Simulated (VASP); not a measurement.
# Co: single point with PBE

Crystal: Co.

```
CELL_PARAMETERS angstrom
2.45839 0.00000 0.00000
-1.22920 2.12903 0.00000
0.00000 0.00000 3.96069
ATOMIC_POSITIONS crystal
Co 0.33333 0.66667 0.25000
Co 0.66667 0.33333 0.75000
```

* Program: VASP 6.6.1
* Task: single point
* Functional: PBE
* Potentials or basis: VASP PAW PBE potentials, release 64 (Co_sv)
* Cutoff: 690 eV
* k mesh: 5 × 5 × 3
* Occupations: fermi-dirac, width 0.1 eV
* Spin: no spin polarisation

```json
{"Pressure": "-0.4 GPa", "Band gap on the k mesh": "zero (bands 17 and 18 overlap by 1.16 eV)"}
```

Stress tensor (GPa, compression positive):
```
 0.29  0.00  0.00
 0.00  0.29  0.00
 0.00  0.00 -1.75
```

Levels at points of the mesh, in eV from the Fermi level:
```tsv
k point	band 14	band 15	band 16	band 17	band 18	band 19	band 20	band 21
(0.00, 0.00, 0.00)	-1.56	-1.56	-1.14	-1.14	-0.07	0.11	0.11	7.28
```

It took 6 s on 1 thread of AMD EPYC 9R45 96-Core Processor (Zen 5), on a shared host, peak memory 0.11 GiB.

Caveat: the k points lie up to 0.59 Å⁻¹ apart, too coarse for converged energies and pressures of a metal; the run has no spin polarisation. Spin polarisation is off, so any magnetic state and its effect on volume and gap are missing.
